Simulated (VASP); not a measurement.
ZnSe, 2 atoms in the cell. Symmetry: F-43m, No. 216, cubic system. Conventional cell: a = 5.668 Å, b = 5.668 Å, c = 5.668 Å, α = 90.00°, β = 90.00°, γ = 90.00°. Within 3.2 Å of Zn (site symmetry -43m) lie 4 Se at 2.45 Å. Within 3.2 Å of Se (site symmetry -43m) lie 4 Zn at 2.45 Å. 

```yaml
Program: VASP 6.6.1
Task: single point
Functional: r2SCAN
Potentials_or_basis: VASP PAW PBE potentials, release 64 (Zn, Se)
Cutoff: 550 eV
k_mesh: 4 × 4 × 4
Occupations: gaussian, width 0.01 eV
Spin: no spin polarisation
Dipole_correction: no
Further_INCAR_settings: ALGO = Normal; EDIFF = 1e-06; NBANDS = 16
```

Potentials or basis: VASP PAW PBE potentials, release 64 (Zn, Se).

The run is started by

```console
$ cat potpaw_PBE.64/Zn/POTCAR potpaw_PBE.64/Se/POTCAR > POTCAR
$ cp INCAR.step1 INCAR
$ mpirun -np 1 vasp_std > vasp.out
$ cp INCAR.step2 INCAR
$ mpirun -np 1 vasp_std > vasp.out
```

Hardware: 1 thread of Intel Xeon 8481C, with other jobs on the host.

Problem. Estimate the wall time of this run.

Solution. Run time: 34 s on 1 thread of Intel Xeon 8481C, with other jobs on the host, peak memory 0.19 GiB. Counts: k points 8.
